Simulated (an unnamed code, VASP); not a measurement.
One calculation of BaS, two programs

Contents of INCAR:

```
PREC = Accurate
ENCUT = 520
EDIFF = 1E-7
ISMEAR = -1
SIGMA = 0.02
LREAL = F
LASPH = T
NELM = 80
ALGO = Normal
ISIF = 2
LWAVE = F
LCHARG = T
GGA = PE
LELF = T
LVHAR = T
NBANDS = 15
```

The input KPOINTS:

```
regular mesh
0
Gamma
  8 8 8
```

File POSCAR:

```
BaS
1.0
    0.0000000000      3.1285531347      3.1285531347
    3.1285531347      0.0000000000      3.1285531347
    3.1285531347      3.1285531347      0.0000000000
Ba S
1 1
Direct
    0.0000000000      0.0000000000      0.0000000000
    0.5000000000      0.5000000000      0.5000000000
```

Input for the unnamed code:

```yaml
crystal:
  lattice:
    - [0.0, 3.1285531347, 3.1285531347]
    - [3.1285531347, 0.0, 3.1285531347]
    - [3.1285531347, 3.1285531347, 0.0]
  atoms:
    - { symbol: Ba, position: [0.0, 0.0, 0.0] }
    - { symbol: S, position: [0.5, 0.5, 0.5] }
kpoints:
  mp_grid: { grid: [8, 8, 8] }
  band_path:
    path:
      - [0.0, 0.0, 0.0]
      - [0.5, 0.0, 0.5]
      - [0.625, 0.25, 0.625]
      - [0.375, 0.375, 0.75]
      - [0.0, 0.0, 0.0]
      - [0.5, 0.5, 0.5]
      - [0.5, 0.25, 0.75]
      - [0.5, 0.0, 0.5]
    npoints: 5
scf:
  occupations: { method: fermi_dirac, width: 0.02 }
hamiltonian:
  xc: pbe
  pseudopotentials: { kind: all_electron, lapw: { basis_error: 0.00025 } }
output:
  forces: true
  stress: true
  eigenvalues: true
```

Change from the starting cell: volume scaled by 0.94.

Alike in both runs: task single point; functional PBE; k mesh 8 × 8 × 8; occupations fermi-dirac, width 0.02 eV; no spin polarisation.

|  | VASP | unnamed code |
| --- | --- | --- |
| version | VASP 6.6.1 | unnamed code |
| potentials or method | VASP PAW PBE potentials, release 64 (Ba_sv, S), cutoff 520 eV | all-electron LAPW, scalar-relativistic |

```tsv
	VASP	unnamed code	unnamed code less VASP
gap on the k mesh at the Fermi level (eV)	1.99	2.10	+0.114
pressure (GPa)	4.8	4.1	-0.75
```

The unnamed code ran all-electron here, and VASP with PAW potentials.

Neither program's run includes spin-orbit coupling.

Cost of the runs:

- unnamed code: 10 s of wall time on 1 thread of an Intel Xeon Platinum 8488C (Sapphire Rapids), started by `dft run input.yaml --threads 1 --pin off --max-ram 3072MiB --backend cpu --events-out ev --progress --plain --runs-dir out`.

Each time is that of a single run on a host shared with other jobs, which can slow it. A run may also have computed things that aren't shown. The unnamed code was a development build. These times show the scale of the cost.
